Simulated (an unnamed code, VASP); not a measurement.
Two plane-wave programs on LaSb12Os4

```
La Sb Os
1.0
    -4.68310    4.68310    4.68310
     4.68310   -4.68310    4.68310
     4.68310    4.68310   -4.68310
La Sb Os
1 12 4
Direct
  0.00000 0.00000 0.00000
  0.34039 0.15736 0.49775
  0.65961 0.84264 0.50225
  0.65961 0.15736 0.81697
  0.34039 0.84264 0.18303
  0.18303 0.34039 0.84264
  0.81697 0.65961 0.15736
  0.50225 0.65961 0.84264
  0.49775 0.34039 0.15736
  0.84264 0.50225 0.65961
  0.15736 0.49775 0.34039
  0.84264 0.18303 0.34039
  0.15736 0.81697 0.65961
  0.00000 0.00000 0.50000
  0.50000 0.50000 0.50000
  0.00000 0.50000 0.00000
  0.50000 0.00000 0.00000
```

Alike in both runs: task single point; functional LDA; k mesh 4 × 4 × 4; occupations gaussian, width 0.1 eV; no spin polarisation.

```csv
,VASP,unnamed code
version,VASP 6.6.1,unnamed code
potentials or method,"VASP PAW LDA potentials, release 64 (La, Sb, Os)","scalar-relativistic, plane waves, PAW"
plane-wave cutoff (eV),520,420
valence electrons in the cell,103,255
```

```csv
,VASP,unnamed code,unnamed code less VASP
gap on the k mesh at the Fermi level (eV),none,none,-
pressure (GPa),-4.1,-4.2,-0.13
rms of the force components (eV/Å),0.084,0.073,-0.0105
```

LDA's correlation is that of Perdew and Zunger in VASP and of Perdew and Wang (1992) in the unnamed code. Atom by atom the forces differ by 0.016 eV/Å (rms over components). A gap of «none» marks a metal or a gap that the smearing closes. VASP's potentials hold 103 valence electrons a cell and the unnamed code's 255, so a difference there can come from the potentials and not from the codes.

Spin-orbit coupling is off throughout.

Time and hardware:

|  | VASP | unnamed code |
| --- | --- | --- |
| wall time | not given | 3.4 s |
| run on | 1 core | 8 threads |
| processor | Intel Xeon Platinum 8375C (Ice Lake) | Intel Xeon Platinum 8488C (Sapphire Rapids) |
| launch command | `mpirun -np 1 vasp_std > vasp.out` | `dft run input.yaml --threads 8 --pin off --max-ram 22528MiB --backend cpu --events-out ev --progress --plain --runs-dir out` |

Each run was timed once on a host shared with other jobs, which can slow it. A time includes anything else that the run computed. The unnamed code was a development build. These times show the scale of the cost.
